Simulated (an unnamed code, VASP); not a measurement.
**Two plane-wave programs on PbS**

```
Pb S
1.0
     0.00000    2.96500    2.96500
     2.96500    0.00000    2.96500
     2.96500    2.96500    0.00000
Pb S
1 1
Direct
  0.50000 0.50000 0.50000
  0.00000 0.00000 0.00000
```

Alike in both runs: task single point; functional PBE-based global hybrid with a share of 0.15 of exact exchange; k mesh 4 × 4 × 4; occupations gaussian, width 0.05 eV; no spin polarisation.

|  | VASP | unnamed code |
| --- | --- | --- |
| version | VASP 6.6.1 | unnamed code |
| potentials or method | VASP PAW PBE potentials, release 64 (Pb_d, S) | scalar-relativistic, plane waves, PAW |
| plane-wave cutoff (eV) | 520 | 420 |
| valence electrons in the cell | 20 | 20 |

|  | VASP | unnamed code | unnamed code less VASP |
| --- | --- | --- | --- |
| gap on the k mesh at the Fermi level (eV) | 1.02 | 0.97 | -0.046 |
| least direct gap on the mesh (eV) | 1.02 | 0.97 | -0.046 |
| pressure (GPa) | 1.5 | 1.7 | +0.21 |

VASP's potentials were made for PBE, not for PBE-based global hybrid. With one functional, cell and mesh, what is left measures potentials, basis and numerics. The unnamed code's warnings: stress exchange threshold loose, stress scf threshold loose.

The k mesh is coarse, so the values compare programs but aren't converged. Neither program's run includes spin-orbit coupling.

Time and hardware:

|  | VASP | unnamed code |
| --- | --- | --- |
| wall time | not given | 5 s |
| run on | 1 core | 4 threads |
| processor | Intel Xeon 8259CL | Arm Neoverse V1 |
| launch command | `mpirun -np 1 vasp_std > vasp.out` | `dft run input.yaml --threads 4 --pin off --max-ram 8192MiB --backend cpu --events-out ev --progress --plain --runs-dir out` |

Each time is that of a single run on a shared host, so it is rough. A run may also have computed things that aren't shown. The unnamed code was a development build. These times show the scale of the cost.
